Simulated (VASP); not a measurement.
A run of VASP 6.6.1 is set up as follows.

The input INCAR:

```
SYSTEM = RaS
PREC = Accurate
ENCUT = 520
EDIFF = 1E-7
ISMEAR = 0
SIGMA = 0.05
LREAL = Auto
LASPH = .True.
NELM = 100
ALGO = Fast
ISIF = 2
LWAVE = .False.
LCHARG = .False.
GGA = PE
NBANDS = 78
```

File KPOINTS:

```
regular mesh
0
Gamma
  4 4 4
  0 0 0
```

File POSCAR:

```
RaS
1.0
    0.0000000000      6.6250298988      6.6250298988
    6.6250298988      0.0000000000      6.6250298988
    6.6250298988      6.6250298988      0.0000000000
Ra S
8 8
Direct
    0.2500000000      0.2500000000      0.2500000000
    0.2500000000      0.2500000000      0.7500000000
    0.2500000000      0.7500000000      0.2500000000
    0.2500000000      0.7500000000      0.7500000000
    0.7500000000      0.2500000000      0.2500000000
    0.7500000000      0.2500000000      0.7500000000
    0.7500000000      0.7500000000      0.2500000000
    0.7500000000      0.7500000000      0.7500000000
    0.0000000000      0.0000000000      0.0000000000
    0.0000000000      0.0000000000      0.5000000000
    0.0000000000      0.5000000000      0.0000000000
    0.0000000000      0.5000000000      0.5000000000
    0.5000000000      0.0000000000      0.0000000000
    0.5000000000      0.0000000000      0.5000000000
    0.5000000000      0.5000000000      0.0000000000
    0.5000000000      0.5000000000      0.5000000000
```

Potentials or basis: VASP PAW PBE potentials, release 64 (Ra_sv, S).

Run with:

```console
$ cat potpaw_PBE.64/Ra_sv/POTCAR potpaw_PBE.64/S/POTCAR > POTCAR
$ mpirun -np 1 vasp_std > vasp.out
```

Estimate the band gap on the k mesh.

2.44 eV.

What does it give for the pressure?

0.0 GPa.

Caveat: spin-orbit coupling is left out, which moves the levels of the heavy elements. A k mesh can miss the band edges.

The PBE single point behind this (16 atoms in its input) needed 13 min (wall time) on one MPI rank of AMD EPYC 9R45 (Zen 5). The host was shared with other jobs.
